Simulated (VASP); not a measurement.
Input of a VASP 6.6.1 run:

The input INCAR:

```
PREC = Accurate ; ENCUT = 520
EDIFF = 1E-8 ; ISMEAR = 0
SIGMA = 0.01 ; LREAL = F
LASPH = T ; NELM = 60
ALGO = Normal ; ISIF = 2
LWAVE = F ; LCHARG = F
NBANDS = 16 ; IBRION = 8
NSW = 1
```

Contents of KPOINTS:

```
Automatic mesh
0
Gamma
  8 8 4
```

POSCAR

```
BN
1.0
    2.5054250987      0.0000000000      0.0000000000
   -1.2527125494      2.1697617828      0.0000000000
    0.0000000000      0.0000000000      6.5374991151
B N
2 2
Direct
    0.3333333333      0.6666666667      0.2500000000
    0.6666666667      0.3333333333      0.7500000000
    0.3333333333      0.6666666667      0.7500000000
    0.6666666667      0.3333333333      0.2500000000
```

Potentials or basis: VASP PAW LDA potentials, release 64 (B, N).

Launch:

```sh
$ cat potpaw_LDA.64/B/POTCAR potpaw_LDA.64/N/POTCAR > POTCAR
$ mpirun -np 1 vasp_std > vasp.out
```

Task: Predict the highest phonon frequency at Γ, LO-TO splitting left out.

Result: 1346 cm⁻¹.

Phonon frequencies in cm⁻¹ (negative: imaginary):
```
              q point                                  frequencies
(0.000, 0.000, 0.000)  0 0 0 48 48 104 757 814 1346 1346 1346 1346
```

Caveat: the k points lie up to 0.36 Å⁻¹ apart; the cell stands under pressure or tension, which shifts response properties.

Run time: the LDA phonon run behind this took 1.8 min on one MPI rank of AMD EPYC 9R45 (Zen 5). The host was shared, so the time is rough.
